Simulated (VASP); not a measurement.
# Mg2TeS (R3m) in VASP: single point with LDA

Aim: the single point of Mg2TeS with LDA.

Program: VASP 6.6.1. These are calculated values, not measurements. Logs are shortened: lines on timing, memory, paths and dates and some standing lists are left out, and cuts for length are marked.

## (1) The cell of the first run

Symmetry: R3m, No. 160, trigonal system. Conventional cell: a = 4.310 Å, b = 4.310 Å, c = 21.245 Å, α = 90.00°, β = 90.00°, γ = 120.00°. Mg (site symmetry 3m) has 3 S at 2.58 Å and 1 Te at 2.81 Å within 3.4 Å. Within 3.3 Å of Mg (site symmetry 3m) lie 1 S at 2.47 Å and 3 Te at 2.74 Å. Within 3.6 Å of Te (site symmetry 3m) lie 4 Mg at 2.74 to 2.81 Å. Within 3.3 Å of S (site symmetry 3m) lie 4 Mg at 2.47 to 2.58 Å.

## (2) Single point, LDA

File INCAR:

```
PREC     = Accurate       # precision mode
ENCUT    = 600            # plane-wave cutoff, eV
EDIFF    = 1E-6           # SCF threshold, eV
ISMEAR   = 0              # smearing method
SIGMA    = 0.1            # smearing width, eV
LREAL    = F              # projectors in reciprocal space
LASPH    = T              # aspherical terms in the spheres
NELM     = 120            # most SCF steps
ALGO     = Normal         # electronic algorithm
ISIF     = 2              # what is computed and relaxed
LWAVE    = F              # write WAVECAR
LCHARG   = F              # write CHGCAR
NBANDS   = 16             # bands
GGA_COMPAT= F
```

File KPOINTS:

```
Automatic mesh
0
Gamma
  6 6 6
```

File POSCAR:

```
Mg2TeS
1.0
    2.1547700298      1.2440570568      7.0815099340
   -2.1547700298      1.2440570568      7.0815099340
    0.0000000000     -2.4881141135      7.0815099340
Mg Te S
2 1 1
Direct
    0.9907243300      0.9907243300      0.9907243300
    0.5100550000      0.5100550000      0.5100550000
    0.1230970000      0.1230970000      0.1230970000
    0.6261210000      0.6261210000      0.6261210000
```

Potentials or basis: VASP PAW LDA potentials, release 64 (Mg, Te, S).

Launch:

```console
> cat potpaw_LDA.64/Mg/POTCAR potpaw_LDA.64/Te/POTCAR potpaw_LDA.64/S/POTCAR > POTCAR
> mpirun -np 1 vasp_std > vasp.out
```

OUTCAR:

```text
PREC = Accurate
   ENCUT = 600
   EDIFF = 1E-6
   ISMEAR = 0
   LREAL = F
   LASPH = T
   NELM = 120
   ISIF = 2

 ion  position               nearest neighbor table
   1  0.991  0.991  0.991-   4 2.58   4 2.58   4 2.58   3 2.81
   2  0.510  0.510  0.510-   4 2.47   3 2.74   3 2.74   3 2.74
   3  0.123  0.123  0.123-   2 2.74   2 2.74   2 2.74   1 2.81
   4  0.626  0.626  0.626-   2 2.47   1 2.58   1 2.58   1 2.58

  LATTYP: Found a trigonal (rhomboedric) cell.
 ALAT       =     7.5058973339
 COS(alpha) =     0.8351736624

  Lattice vectors:

 A1 = (   2.1547700298,   1.2440570568,   7.0815099340)
 A2 = (  -2.1547700298,   1.2440570568,   7.0815099340)
 A3 = (   0.0000000000,  -2.4881141135,   7.0815099340)

Analysis of symmetry for initial positions (statically):
=====================================================================
 Subroutine PRICEL returns:
 Original cell was already a primitive cell.

 Routine SETGRP: Setting up the symmetry group for a
 trigonal (rhombohedral) supercell.

 Subroutine GETGRP returns: Found  6 space group operations
 (whereof  6 operations were pure point group operations)
 out of a pool of 12 trial point group operations.

The static configuration has the point symmetry C_3v.

Analysis of symmetry for dynamics (positions and initial velocities):
=====================================================================
 Subroutine PRICEL returns:
 Original cell was already a primitive cell.

 Routine SETGRP: Setting up the symmetry group for a
 trigonal (rhombohedral) supercell.

 Subroutine GETGRP returns: Found  6 space group operations
 (whereof  6 operations were pure point group operations)
 out of a pool of 12 trial point group operations.

The dynamic configuration has the point symmetry C_3v.

 Subroutine INISYM returns: Found  6 space group operations
 (whereof  6 operations are pure point group operations),
 and found     1 'primitive' translations

----------------------------------------------------------------------------------------

                                     Primitive cell

  volume of cell :     113.8986

  direct lattice vectors                    reciprocal lattice vectors
     2.154770030  1.244057057  7.081509934     0.232043324  0.133970276  0.047070941
    -2.154770030  1.244057057  7.081509934    -0.232043324  0.133970276  0.047070941
     0.000000000 -2.488114114  7.081509934     0.000000000 -0.267940551  0.047070941

  length of vectors
     7.505897334  7.505897334  7.505897334     0.272043769  0.272043769  0.272043769

  position of ions in fractional coordinates (direct lattice)
     0.990724330  0.990724330  0.990724330
     0.510055000  0.510055000  0.510055000
     0.123097000  0.123097000  0.123097000
     0.626121000  0.626121000  0.626121000

  ion indices of the primitive-cell ions
   primitive index   ion index
                 1           1
                 2           2
                 3           3
                 4           4

----------------------------------------------------------------------------------------

 KPOINTS: Automatic mesh

Automatic generation of k-mesh.
 Grid dimensions read from file:
 generate k-points for:    6    6    6

 Generating k-lattice:

  Cartesian coordinates                     Fractional coordinates (reciprocal lattice)
     0.038673887  0.022328379  0.007845157     0.166666667 -0.000000000  0.000000000
    -0.038673887  0.022328379  0.007845157    -0.000000000  0.166666667  0.000000000
     0.000000000 -0.044656759  0.007845157     0.000000000  0.000000000  0.166666667

  Length of vectors
     0.045340628  0.045340628  0.045340628

  Shift w.r.t. Gamma in fractional coordinates (k-lattice)
     0.000000000  0.000000000  0.000000000

 Subroutine IBZKPT returns following result:
 ===========================================

 Found     32 irreducible k-points:

 Following reciprocal coordinates:
            Coordinates               Weight
  0.000000  0.000000  0.000000      1.000000
  0.166667  0.000000  0.000000      6.000000
  0.333333  0.000000  0.000000      6.000000
  0.500000  0.000000  0.000000      3.000000
  0.166667  0.166667  0.000000      6.000000
  0.333333  0.166667  0.000000     12.000000
[... 16 lines left out ...]
  0.500000  0.500000  0.166667      6.000000
 -0.333333  0.500000  0.166667     12.000000
 [... further k-points ...]
   k-points           NKPTS =     32   k-points in BZ     NKDIM =     32   number of bands    NBANDS=     16
   number of dos      NEDOS =    301   number of ions     NIONS =      4
   total plane-waves  NPLWV = 216000
   dimension x,y,z NGX =    60 NGY =   60 NGZ =   60
   dimension x,y,z NGXF=   120 NGYF=  120 NGZF=  120
   ions per type =               2   1   1
   NGX,Y,Z   is equivalent  to a cutoff of  13.29, 13.29, 13.29 a.u.
   NGXF,Y,Z  is equivalent  to a cutoff of  26.58, 26.58, 26.58 a.u.
 SYSTEM =  unknown system
   PREC   = accura    normal or accurate (medium, high low for compatibility)
   ISTART =      0    job   : 0-new  1-cont  2-samecut
   ICHARG =      2    charge: 1-file 2-atom 10-const
   ISPIN  =      1    spin polarized calculation?
   LNONCOLLINEAR =      F non collinear calculations
   LSORBIT =      F    spin-orbit coupling
   LASPH  =      T    aspherical Exc in radial PAW
   ENCUT  =  600.0 eV  44.10 Ry    6.64 a.u.  14.99 14.99 14.99*2*pi/ulx,y,z
   NELM   =    120;   NELMIN=  2; NELMDL= -5     # of ELM steps
   EDIFF  = 0.1E-05   stopping-criterion for ELM
   LREAL  =      F    real-space projection
   EDIFFG = 0.1E-04   stopping-criterion for IOM
   NSW    =      0    number of steps for IOM
   IBRION =     -1    ionic relax: 0-MD 1-quasi-New 2-CG
   NFREE  =      0    steps in history (QN), initial steepest desc. (CG)
   ISIF   =      2    stress and relaxation
   ISYM   =      2    0-nonsym 1-usesym 2-fastsym
   POTIM  = 0.5000    time-step for ionic-motion
   TEBEG  =    0.0;   TEEND  =   0.0 temperature during run
   PSTRESS=    0.0 pullay stress
   NELECT =      16.0000    total number of electrons
   NUPDOWN=      -1.0000    fix difference up-down
   EMIN   =  10.00;   EMAX   =-10.00  energy-range for DOS
   EFERMI =   0.00;   METHOD = LEGACY
   ISMEAR =     0;   SIGMA  =   0.10  broadening in eV -4-tet -1-fermi 0-gaus
   EFERMI_NEDOS =   21; number of points for ismear=-14 and -15
   IALGO  =     38    algorithm
   IMIX   =      4    mixing-type and parameters
     AMIX     =   0.40;   BMIX     =  1.00
     AMIX_MAG =   1.60;   BMIX_MAG =  1.00
  volume/ion in A,a.u.               =      28.47       192.16
  Fermi-wavevector in a.u.,A,eV,Ry     =   0.851024  1.608203  9.853919  0.724243
  Thomas-Fermi vector in A             =   1.967093
   LORBIT       =      0    0 simple, 1 ext, 2 COOP (PROOUT), +10 PAW based schemes
   GGA     = CA    functional components
   LHFCALC =     F    Hartree Fock is set to
   AEXX    =    0.0000 exact exchange contribution
   IVDW    =     0    specifies the selected vdW correction
   LEPSILON=     F    determine dielectric tensor
   LRPA    =     F    only Hartree local field effects (RPA)
 non-spin polarized calculation
 Gauss-broadening in eV      SIGMA  =   0.10
  energy-cutoff  :      600.00
  volume of cell :      113.90
 maximum number of plane-waves:      3832
   NGX = 29   NGY = 29   NGZ = 29

 number of electron      16.0000000 magnetization

 Free energy of the ion-electron system (eV)
  ---------------------------------------------------
  ext. energy  EPLUGINS =         0.00000000
  ---------------------------------------------------
  free energy    TOTEN  =       -16.37491104 eV

  energy without entropy =      -16.37491104  energy(sigma->0) =      -16.37491104

 E-fermi :   2.5933     XC(G=0):  -8.3728

 val. band max:        2.1153525085   @ k =   0.0000   0.0000   0.0000
 cond. band min:       3.3809761402   @ k =   0.0000   0.0000   0.0000
 fundamental gap:      1.2656236318
 Fermi energy:         2.5933136557

 k-point     1 :       0.0000    0.0000    0.0000
  band No.  band energies     occupation
      1      -9.9919      2.00000
      2      -8.2034      2.00000
      3      -1.9308      2.00000
      4       0.2455      2.00000
      5       0.2455      2.00000
      6       1.1966      2.00000
[... 8 lines left out ...]
     15       7.8191      0.00000
     16       8.9515      0.00000

 k-point     2 :       0.1667    0.0000    0.0000
  band No.  band energies     occupation
      1      -9.9147      2.00000
      2      -8.0878      2.00000
      3      -1.7275      2.00000
      4      -0.4124      2.00000
      5       0.1324      2.00000
      6       0.9386      2.00000
[... 8 lines left out ...]
     15       8.3933      0.00000
     16       9.1796      0.00000

 k-point     3 :       0.3333    0.0000    0.0000
  band No.  band energies     occupation
      1      -9.7512      2.00000
      2      -7.8276      2.00000
      3      -1.4439      2.00000
      4      -1.0950      2.00000
      5      -0.4446      2.00000
      6      -0.0717      2.00000
[... 8 lines left out ...]
     15       9.1013      0.00000
     16       9.4333      0.00000

 k-point     4 :       0.5000    0.0000    0.0000
  band No.  band energies     occupation
      1      -9.6643      2.00000
      2      -7.6787      2.00000
      3      -1.7455      2.00000
      4      -1.2053      2.00000
      5      -0.4580      2.00000
      6      -0.1647      2.00000
[... 8 lines left out ...]
     15       9.0148      0.00000
     16       9.3017      0.00000
[... 324 lines left out ...]
 k-point    22 :      -0.1667    0.3333    0.1667
  band No.  band energies     occupation
      1      -9.6679      2.00000
      2      -7.6702      2.00000
      3      -1.6858      2.00000
      4      -1.2561      2.00000
      5      -0.5654      2.00000
      6      -0.2468      2.00000
[... 8 lines left out ...]
     15       9.1993      0.00000
     16       9.8113      0.00000

 k-point    23 :       0.5000    0.5000    0.1667
  band No.  band energies     occupation
      1      -9.7440      2.00000
      2      -7.8410      2.00000
      3      -1.6650      2.00000
      4      -1.2343      2.00000
      5      -0.1127      2.00000
      6       0.1910      2.00000
[... 8 lines left out ...]
     15      10.0441      0.00000
     16      10.2681      0.00000

 k-point    24 :      -0.3333    0.5000    0.1667
  band No.  band energies     occupation
      1      -9.6646      2.00000
      2      -7.6756      2.00000
      3      -1.8186      2.00000
      4      -1.3542      2.00000
      5      -0.5264      2.00000
      6       0.1853      2.00000
[... 8 lines left out ...]
     15       9.6315      0.00000
     16      10.3433      0.00000

 [... further k-points ...]
[... 5 lines left out ...]
  --------------------------------------------------------------------------------------
  -------------------------------------------------------------------------------------
  Total       -1.9902642     -1.9902642     -2.0145352      0.0000000     -0.0000000     -0.0000000
  in kB      -27.9964501    -27.9964501    -28.3378627      0.0000000     -0.0000000     -0.0000000
  external PRESSURE =     -28.1102543 kB  Pullay stress =       0.0000000 kB

 VOLUME and BASIS-vectors are now :
 -----------------------------------------------------------------------------
  energy-cutoff  :      600.00
  volume of cell :      113.90
      direct lattice vectors                 reciprocal lattice vectors
     2.154770030  1.244057057  7.081509934     0.232043324  0.133970276  0.047070941
    -2.154770030  1.244057057  7.081509934    -0.232043324  0.133970276  0.047070941
     0.000000000 -2.488114114  7.081509934     0.000000000 -0.267940551  0.047070941

 POSITION                                       TOTAL-FORCE (eV/Angst)
 -----------------------------------------------------------------------------------
      0.00000      0.00000     21.04747         0.000000      0.000000      0.023927
      0.00000      0.00000     10.83588         0.000000      0.000000      0.010813
      0.00000      0.00000      2.61514         0.000000      0.000000      0.006214
      0.00000      0.00000     13.30165         0.000000     -0.000000     -0.040954
 -----------------------------------------------------------------------------------
    total drift:                               -0.000000      0.000000     -0.000081

  FREE ENERGIE OF THE ION-ELECTRON SYSTEM (eV)
  ---------------------------------------------------
  free  energy   TOTEN  =       -16.3749110407 eV

  energy  without entropy=      -16.3749110407  energy(sigma->0) =      -16.37491104
```

It took 3.2 min on 1 thread of Intel Xeon 8481C, shared host; peak memory 0.41 GiB.

Results:

```yaml
Free_energy: -16.3749 eV
Pressure: -2.8 GPa
Largest_force: 0.041 eV/Å
Band_gap_on_the_k_mesh: 1.27 eV
```

Forces in eV/Å, atoms in the order of the input:
```
Mg   0.000  0.000  0.024
Mg   0.000  0.000  0.011
Te   0.000  0.000  0.006
S    0.000  0.000 -0.041
```

Levels at points of the mesh, in eV from the valence-band top:
```
           k point  band 4  band 5  band 6  band 7  band 8  band 9  band 10  band 11  band 12  band 13
(0.00, 0.00, 0.00)   -1.87   -1.87   -0.92    0.00    0.00    1.27     3.54     5.45     5.45     5.62
(0.50, 0.00, 0.00)   -3.32   -2.57   -2.28   -1.92   -0.84    3.06     3.66     4.51     5.32     5.78
(0.50, 0.50, 0.00)   -3.69   -2.34   -2.04   -1.11   -0.71    2.18     2.98     3.51     5.51     5.52
(0.50, 0.50, 0.50)   -2.69   -1.86   -1.86   -0.04   -0.04    2.47     3.79     4.86     5.75     5.75
```

Caveat: spin-orbit coupling is left out, which moves the levels of the heavy elements.
